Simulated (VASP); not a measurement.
# BN (P6_3/mmc) in VASP: single point with HSE06

Aim: the single point of BN with HSE06.

All numbers are computed with VASP 6.6.1; they aren't measurements. Logs are shortened: lines on timing, memory, paths and dates and some standing lists are left out, and cuts for length are marked.

## 1. The cell of the first run

The structure is hexagonal, space group P6_3/mmc (No. 194). Conventional cell: a = 2.491 Å, b = 2.491 Å, c = 4.001 Å, α = 90.00°, β = 90.00°, γ = 120.00°. B (site symmetry -3m) has 6 N at 1.75 Å and 2 B at 2.00 Å within 2.3 Å. Within 2.3 Å of N (site symmetry -6m2) lie 6 B at 1.75 Å.

## 2. Single point, HSE06

POSCAR reads:

```
BN
1.0
    2.4913353474      0.0000000000      0.0000000000
   -1.2456676737      2.1575597002      0.0000000000
    0.0000000000      0.0000000000      4.0010591824
B N
2 2
Direct
    0.0000000000      0.0000000000      0.0000000000
    0.0000000000      0.0000000000      0.5000000000
    0.3333333333      0.6666666667      0.2500000000
    0.6666666667      0.3333333333      0.7500000000
```

INCAR.step1 reads:

```
SYSTEM = BN
PREC     = Accurate       ! precision mode
ENCUT    = 520            ! plane-wave cutoff, eV
EDIFF    = 1E-5           ! SCF threshold, eV
ISMEAR   = 0              ! smearing method
SIGMA    = 0.01           ! smearing width, eV
LREAL    = .False.        ! projectors in reciprocal space
LASPH    = .True.         ! aspherical terms in the spheres
NELM     = 100            ! most SCF steps
ALGO     = Normal         ! electronic algorithm
ISIF     = 2              ! what is computed and relaxed
LWAVE    = .True.         ! write WAVECAR
LCHARG   = .False.        ! write CHGCAR
GGA      = PE             ! functional
NBANDS   = 16             ! bands
```

INCAR.step2 reads:

```
SYSTEM = BN
PREC     = Accurate       ! precision mode
ENCUT    = 520            ! plane-wave cutoff, eV
EDIFF    = 1E-7           ! SCF threshold, eV
ISMEAR   = 0              ! smearing method
SIGMA    = 0.01           ! smearing width, eV
LREAL    = .False.        ! projectors in reciprocal space
LASPH    = .True.         ! aspherical terms in the spheres
NELM     = 100            ! most SCF steps
ALGO     = Normal         ! electronic algorithm
ISIF     = 2              ! what is computed and relaxed
LWAVE    = .False.        ! write WAVECAR
LCHARG   = .False.        ! write CHGCAR
GGA      = PE             ! functional
LHFCALC  = .True.         ! exact exchange
HFSCREEN = 0.2079         ! screening, 1/A
PRECFOCK = Normal       
ISTART   = 1            
NBANDS   = 16             ! bands
```

KPOINTS reads:

```
regular mesh
0
Gamma
  9 9 4
  0 0 0
```

Potentials or basis: VASP PAW PBE potentials, release 64 (B, N).

Command:

```console
> cat potpaw_PBE.64/B/POTCAR potpaw_PBE.64/N/POTCAR > POTCAR
> cp INCAR.step1 INCAR
> mpirun -np 1 vasp_std > vasp.out
> cp INCAR.step2 INCAR
> mpirun -np 1 vasp_std > vasp.out
```

OUTCAR:

```text
SYSTEM = BN
   PREC = Accurate
   ENCUT = 520
   EDIFF = 1E-7
   ISMEAR = 0
   LREAL = .False.
   LASPH = .True.
   NELM = 100
   ISIF = 2
   GGA = PE
   LHFCALC = .True.
   HFSCREEN = 0.2079
   PRECFOCK = Normal
   ISTART = 1

 ion  position               nearest neighbor table
   1  0.000  0.000  0.000-   3 1.75   4 1.75   4 1.75   3 1.75   4 1.75   3 1.75   2 2.00   2 2.00

   2  0.000  0.000  0.500-   3 1.75   4 1.75   4 1.75   3 1.75   4 1.75   3 1.75   1 2.00   1 2.00

   3  0.333  0.667  0.250-   1 1.75   2 1.75   1 1.75   2 1.75   1 1.75   2 1.75
   4  0.667  0.333  0.750-   1 1.75   2 1.75   1 1.75   2 1.75   1 1.75   2 1.75

  LATTYP: Found a hexagonal cell.
 ALAT       =     2.4913353474
 C/A-ratio  =     1.6059898105

  Lattice vectors:

 A1 = (   2.4913353474,   0.0000000000,   0.0000000000)
 A2 = (  -1.2456676737,   2.1575597002,   0.0000000000)
 A3 = (   0.0000000000,   0.0000000000,   4.0010591824)

Analysis of symmetry for initial positions (statically):
=====================================================================
 Subroutine PRICEL returns:
 Original cell was already a primitive cell.

 Routine SETGRP: Setting up the symmetry group for a
 hexagonal supercell.

 Subroutine GETGRP returns: Found 24 space group operations
 (whereof 12 operations were pure point group operations)
 out of a pool of 24 trial point group operations.

The static configuration has the point symmetry D_3d.
 The point group associated with its full space group is D_6h.

Analysis of symmetry for dynamics (positions and initial velocities):
=====================================================================
 Subroutine PRICEL returns:
 Original cell was already a primitive cell.

 Routine SETGRP: Setting up the symmetry group for a
 hexagonal supercell.

 Subroutine GETGRP returns: Found 24 space group operations
 (whereof 12 operations were pure point group operations)
 out of a pool of 24 trial point group operations.

The dynamic configuration has the point symmetry D_3d.
 The point group associated with its full space group is D_6h.

 Subroutine INISYM returns: Found 24 space group operations
 (whereof 12 operations are pure point group operations),
 and found     1 'primitive' translations

----------------------------------------------------------------------------------------

                                     Primitive cell

  volume of cell :      21.5065

  direct lattice vectors                    reciprocal lattice vectors
     2.491335347  0.000000000  0.000000000     0.401391166  0.231743298  0.000000000
    -1.245667674  2.157559700  0.000000000     0.000000000  0.463486595  0.000000000
     0.000000000  0.000000000  4.001059182     0.000000000  0.000000000  0.249933819

  length of vectors
     2.491335347  2.491335347  4.001059182     0.463486595  0.463486595  0.249933819

  position of ions in fractional coordinates (direct lattice)
     0.000000000  0.000000000  0.000000000
     0.000000000  0.000000000  0.500000000
     0.333333333  0.666666667  0.250000000
     0.666666667  0.333333333  0.750000000

  ion indices of the primitive-cell ions
   primitive index   ion index
                 1           1
                 2           2
                 3           3
                 4           4

----------------------------------------------------------------------------------------

 KPOINTS: regular mesh

Automatic generation of k-mesh.
 Grid dimensions read from file:
 generate k-points for:    9    9    4

 Generating k-lattice:

  Cartesian coordinates                     Fractional coordinates (reciprocal lattice)
     0.044599018  0.025749255  0.000000000     0.111111111  0.000000000  0.000000000
     0.000000000  0.051498511  0.000000000     0.000000000  0.111111111  0.000000000
     0.000000000  0.000000000  0.062483455     0.000000000  0.000000000  0.250000000

  Length of vectors
     0.051498511  0.051498511  0.062483455

  Shift w.r.t. Gamma in fractional coordinates (k-lattice)
     0.000000000  0.000000000  0.000000000

 Subroutine IBZKPT returns following result:
 ===========================================

 Found     36 irreducible k-points:

 Following reciprocal coordinates:
            Coordinates               Weight
  0.000000  0.000000  0.000000      1.000000
  0.111111  0.000000  0.000000      6.000000
  0.222222  0.000000  0.000000      6.000000
  0.333333  0.000000  0.000000      6.000000
  0.444444  0.000000  0.000000      6.000000
  0.111111  0.111111  0.000000      6.000000
[... 16 lines left out ...]
  0.333333  0.222222  0.250000     24.000000
  0.333333  0.333333  0.250000      4.000000
 [... further k-points ...]
   k-points           NKPTS =     36   k-points in BZ     NKDIM =    324   number of bands    NBANDS=     16
   number of dos      NEDOS =    301   number of ions     NIONS =      4
   total plane-waves  NPLWV =  12000
   dimension x,y,z NGX =    20 NGY =   20 NGZ =   30
   dimension x,y,z NGXF=    40 NGYF=   40 NGZF=   60
   ions per type =               2   2
   NGX,Y,Z   is equivalent  to a cutoff of  13.35, 13.35, 12.47 a.u.
   NGXF,Y,Z  is equivalent  to a cutoff of  26.69, 26.69, 24.93 a.u.
 SYSTEM =  BN
   PREC   = accura    normal or accurate (medium, high low for compatibility)
   ISTART =      1    job   : 0-new  1-cont  2-samecut
   ICHARG =      0    charge: 1-file 2-atom 10-const
   ISPIN  =      1    spin polarized calculation?
   LNONCOLLINEAR =      F non collinear calculations
   LSORBIT =      F    spin-orbit coupling
   LASPH  =      T    aspherical Exc in radial PAW
   ENCUT  =  520.0 eV  38.22 Ry    6.18 a.u.   4.63  4.63  7.44*2*pi/ulx,y,z
   NELM   =    100;   NELMIN=  2; NELMDL=  0     # of ELM steps
   EDIFF  = 0.1E-06   stopping-criterion for ELM
   LREAL  =      F    real-space projection
   EDIFFG = 0.1E-05   stopping-criterion for IOM
   NSW    =      0    number of steps for IOM
   IBRION =     -1    ionic relax: 0-MD 1-quasi-New 2-CG
   NFREE  =      0    steps in history (QN), initial steepest desc. (CG)
   ISIF   =      2    stress and relaxation
   ISYM   =      3    0-nonsym 1-usesym 2-fastsym
   POTIM  = 0.5000    time-step for ionic-motion
   TEBEG  =    0.0;   TEEND  =   0.0 temperature during run
   PSTRESS=    0.0 pullay stress
   NELECT =      16.0000    total number of electrons
   NUPDOWN=      -1.0000    fix difference up-down
   EMIN   =  10.00;   EMAX   =-10.00  energy-range for DOS
   EFERMI =   0.00;   METHOD = LEGACY
   ISMEAR =     0;   SIGMA  =   0.01  broadening in eV -4-tet -1-fermi 0-gaus
   EFERMI_NEDOS =   21; number of points for ismear=-14 and -15
   IALGO  =     38    algorithm
   IMIX   =      1    mixing-type and parameters
     AMIX     =   0.40;   BMIX     =  1.00
     AMIX_MAG =   1.60;   BMIX_MAG =  1.00
  volume/ion in A,a.u.               =       5.38        36.28
  Fermi-wavevector in a.u.,A,eV,Ry     =   1.483400  2.803219 29.939272  2.200474
  Thomas-Fermi vector in A             =   2.597066
   LORBIT       =      0    0 simple, 1 ext, 2 COOP (PROOUT), +10 PAW based schemes
   GGA     = PE    functional components
   LHFCALC =     T    Hartree Fock is set to
   PRECFOCK=normal    Normal, Fast or Accurate (Low or Medium for compatibility)
   ENCUT4O =  -1.0   cutoff for four orbital integrals eV
   NKREDX  =     1    reduce k-point grid by
   NKREDY  =     1    reduce k-point grid by
   NKREDZ  =     1    reduce k-point grid by
   AEXX    =    0.2500 exact exchange contribution
   HFSCREEN=    0.2079 screening length (either q_TF or 0.3 A-1)
   HFSCREENC=   0.2079 screening length for correlation (either q_TF or 0.3 A-1)
   ENCUTFOCK=  -1.0 apply spherical cutoff to Coloumb kernel
   IVDW    =     0    specifies the selected vdW correction
   LEPSILON=     F    determine dielectric tensor
   LRPA    =     F    only Hartree local field effects (RPA)
 non-spin polarized calculation
 Gauss-broadening in eV      SIGMA  =   0.01
  energy-cutoff  :      520.00
  volume of cell :       21.51
 maximum number of plane-waves:       590
 NGX is ok and might be reduce to    20

 number of electron      15.9999997 magnetization

 Free energy of the ion-electron system (eV)
  ---------------------------------------------------
  ext. energy  EPLUGINS =         0.00000000
  ---------------------------------------------------
  free energy    TOTEN  =       -33.13967238 eV

  energy without entropy =      -33.13967238  energy(sigma->0) =      -33.13967238

 E-fermi :   9.5369     XC(G=0): -11.1204

 val. band max:        9.4746686215   @ k =   0.2222   0.0000   0.0000
 cond. band min:      12.1014743429   @ k =   0.3333   0.3333   0.0000
 fundamental gap:      2.6268057214
 Fermi energy:         9.5369186266

 k-point     1 :       0.0000    0.0000    0.0000
  band No.  band energies     occupation
      1     -14.9177      2.00000
      2      -9.4031      2.00000
      3      -3.8688      2.00000
      4       7.8749      2.00000
      5       7.8749      2.00000
      6       8.7806      2.00000
[... 8 lines left out ...]
     15      26.3761      0.00000
     16      26.9335      0.00000

 k-point     2 :       0.1111    0.0000    0.0000
  band No.  band energies     occupation
      1     -14.5903      2.00000
      2      -9.1008      2.00000
      3      -3.5715      2.00000
      4       5.6463      2.00000
      5       6.6839      2.00000
      6       8.0463      2.00000
[... 8 lines left out ...]
     15      25.5289      0.00000
     16      26.9713      0.00000

 k-point     3 :       0.2222    0.0000    0.0000
  band No.  band energies     occupation
      1     -13.6188      2.00000
      2      -8.2442      2.00000
      3      -2.6956      2.00000
      4       1.9608      2.00000
      5       5.1416      2.00000
      6       5.5993      2.00000
[... 8 lines left out ...]
     15      24.2592      0.00000
     16      25.8747      0.00000
[... 362 lines left out ...]
 k-point    23 :       0.3333    0.2222    0.2500
  band No.  band energies     occupation
      1      -8.8567      2.00000
      2      -7.0429      2.00000
      3      -2.7066      2.00000
      4      -1.5182      2.00000
      5       0.2185      2.00000
      6       2.1313      2.00000
[... 8 lines left out ...]
     15      25.8442      0.00000
     16      26.4900      0.00000

 k-point    24 :       0.3333    0.3333    0.2500
  band No.  band energies     occupation
      1      -7.4454      2.00000
      2      -7.4454      2.00000
      3      -3.0660      2.00000
      4      -0.7107      2.00000
      5      -0.1970      2.00000
      6      -0.1970      2.00000
[... 8 lines left out ...]
     15      26.6843      0.00000
     16      26.6843      0.00000

 [... further k-points ...]

------------------------ aborting loop because EDIFF is reached ----------------------------------------

  FORCE on cell =-STRESS in cart. coord.  units (eV):
  Direction    XX          YY          ZZ          XY          YZ          ZX
  --------------------------------------------------------------------------------------
  -------------------------------------------------------------------------------------
  Total       -1.2000605     -1.2000605     -0.6830768      0.0000000     -0.0000000      0.0000000
  in kB      -89.4012791    -89.4012791    -50.8873867      0.0000000     -0.0000000      0.0000000
  external PRESSURE =     -76.5633149 kB  Pullay stress =       0.0000000 kB

 VOLUME and BASIS-vectors are now :
 -----------------------------------------------------------------------------
  energy-cutoff  :      520.00
  volume of cell :       21.51
      direct lattice vectors                 reciprocal lattice vectors
     2.491335347  0.000000000  0.000000000     0.401391166  0.231743298  0.000000000
    -1.245667674  2.157559700  0.000000000     0.000000000  0.463486595  0.000000000
     0.000000000  0.000000000  4.001059182     0.000000000  0.000000000  0.249933819

 POSITION                                       TOTAL-FORCE (eV/Angst)
 -----------------------------------------------------------------------------------
      0.00000      0.00000      0.00000         0.000000      0.000000     -0.000000
      0.00000      0.00000      2.00053         0.000000      0.000000     -0.000000
     -0.00000      1.43837      1.00026         0.000000      0.000000      0.000000
      1.24567      0.71919      3.00079        -0.000000      0.000000      0.000000
 -----------------------------------------------------------------------------------
    total drift:                                0.000001     -0.000000     -0.000002

  FREE ENERGIE OF THE ION-ELECTRON SYSTEM (eV)
  ---------------------------------------------------
  free  energy   TOTEN  =       -33.1396723825 eV

  energy  without entropy=      -33.1396723825  energy(sigma->0) =      -33.13967238
```

Wall time 58 min (1 thread of Oxide Virtual Turin-like, shared host); peak memory 0.21 GiB.

Results:

```yaml
Free_energy: -33.1397 eV
Pressure: -7.7 GPa
Band_gap_on_the_k_mesh: 2.63 eV (least direct gap 6.73 eV)
```

Stress tensor (GPa, compression positive):
```
-8.94  0.00  0.00
 0.00 -8.94  0.00
 0.00  0.00 -5.09
```

Caveat: the cell stands under tension; the PAW data sets were made with another functional, which shifts forces and pressure a little.
